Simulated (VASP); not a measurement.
A run of VASP 6.6.1 is set up as follows.

INCAR

```
SYSTEM = InSi7O15
PREC = Accurate ; ENCUT = 520
EDIFF = 1E-6 ; ISMEAR = -1
SIGMA = 0.01 ; LREAL = .False.
LASPH = .True. ; NELM = 120
ALGO = Normal ; ISIF = 2
LWAVE = .False. ; LCHARG = .False.
GGA = PE ; NELECT = 130.0
NBANDS = 82 ; GGA_COMPAT = .False.
```

File KPOINTS:

```
Automatic mesh
0
Gamma
  1 1 1
  0 0 0
```

The input POSCAR:

```
InSi7O15
1.0
    0.0000000000      5.0813926900      7.0944098900
    5.0813926900      0.0000000000      7.0944098900
    5.0813926900      5.0813926900      0.0000000000
Si In O
7 1 15
Direct
    0.2590100444      0.2368011724      0.5327264431
    0.7664852125      0.7163591908      1.0526379225
    0.1710889741      0.5643063697      0.1364123539
    0.7295537616     -0.0620866892      0.5930594293
    0.3204466061      0.9379603846      0.3227496984
    0.8645282715      0.3910063167      0.8808497264
    0.0196767339     -0.0145388858      0.1554646209
    0.4521555325      0.5854502887      0.7409746525
    0.1018330364      0.3035334486      0.7496087364
    0.5348454691      0.8914787999      0.1550189468
    1.1722829050      0.7737886096      0.0583952538
    0.4935593455      0.0777329907      0.5918881561
    0.9309764048      0.6538419486      1.1665766973
    0.1459940926      1.0418374721      0.1920449264
    0.7059781169      0.5565232241      0.7197690044
   -0.1427465402      0.1887533266      0.0077060028
    0.3468717556      0.7304681668      0.4794517066
    0.2376870778      0.1070368722      0.4495741147
    0.7999427843      0.5108826605      1.0534426111
    0.3363496693      0.4313370142      0.9550043748
    0.8885552756     -0.0688576418      0.3837547768
    0.2377613637      0.4381485533      0.3621692431
    0.8130144266      0.8273634456      0.8006290172
```

Potentials or basis: VASP PAW PBE potentials, release 64 (Si, In_d, O).

Launch:

```console
$ cat potpaw_PBE.64/Si/POTCAR potpaw_PBE.64/In_d/POTCAR potpaw_PBE.64/O/POTCAR > POTCAR
$ mpirun -np 1 vasp_gam > vasp.out
```

Q: Predict the largest force.

A: 0.159 eV/Å.

Forces in eV/Å, atoms in the order of the input:
```
Si  -0.007  0.078  0.028
Si   0.009 -0.063  0.082
Si   0.002 -0.009  0.068
Si  -0.074  0.107  0.050
Si   0.035 -0.138  0.070
Si  -0.014  0.037  0.012
Si  -0.060  0.068 -0.061
In   0.047  0.028 -0.053
O    0.087 -0.023 -0.029
O   -0.003  0.020  0.021
O    0.026 -0.015  0.039
O    0.028 -0.085 -0.079
O    0.014  0.031  0.007
O    0.002 -0.017  0.011
O    0.020 -0.057  0.049
O   -0.038 -0.061  0.000
O   -0.043  0.041 -0.082
O   -0.040 -0.021 -0.043
O    0.055  0.074 -0.016
O   -0.016  0.028 -0.043
O    0.010 -0.028  0.029
O   -0.006  0.009  0.024
O   -0.033 -0.004 -0.084
```

Caveat: the k points lie up to 0.98 Å⁻¹ apart, too coarse for converged energies, forces and pressures; the cell carries a net charge on a neutralising background, which shifts energy and pressure.

The PBE single point behind this (23 atoms in its input) needed 99 s of wall time on one MPI rank of Intel Xeon (Emerald Rapids). The host was shared with other jobs, which can slow a run.
